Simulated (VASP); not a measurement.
A run of VASP 6.6.1 is set up as follows.

File INCAR:

```
PREC = Accurate
ENCUT = 500
EDIFF = 1E-6
ISMEAR = 0
SIGMA = 0.15
LREAL = F
LASPH = T
NELM = 120
ALGO = Normal
ISIF = 2
LWAVE = F
LCHARG = T
GGA = PE
LELF = T
LVHAR = T
NBANDS = 34
GGA_COMPAT = F
```

File KPOINTS:

```
Automatic mesh
0
Gamma
  3 3 3
```

File POSCAR:

```
BaCdCl4
1.0
   -4.1612141451      4.1612141451      4.2417274915
    4.1612141451     -4.1612141451      4.2417274915
    4.1612141451      4.1612141451     -4.2417274915
Ba Cd Cl
1 1 4
Direct
    0.5000000000      0.5000000000      0.0000000000
    0.0000000000      0.0000000000      0.0000000000
    0.5000000000      0.1574252816      0.6574252816
    0.5000000000      0.8425747184      0.3425747184
    0.1574252816      0.5000000000      0.6574252816
    0.8425747184      0.5000000000      0.3425747184
```

Potentials or basis: VASP PAW PBE potentials, release 64 (Ba_sv, Cd, Cl).

Command:

```console
$ cat potpaw_PBE.64/Ba_sv/POTCAR potpaw_PBE.64/Cd/POTCAR potpaw_PBE.64/Cl/POTCAR > POTCAR
$ mpirun -np 1 vasp_std > vasp.out
```

(1) What does it give for the band gap on the k mesh?

(2) Estimate the pressure.

## Answers

(1) zero (bands 25 and 26 overlap by 0.70 eV).

(2) 0.3 GPa.

Caveat: spin-orbit coupling is left out, which moves the levels of the heavy elements.

The PBE single point behind this (6 atoms in its input) needed 97 s (wall time) on one MPI rank of Intel Xeon (Emerald Rapids). The host was shared with other jobs.
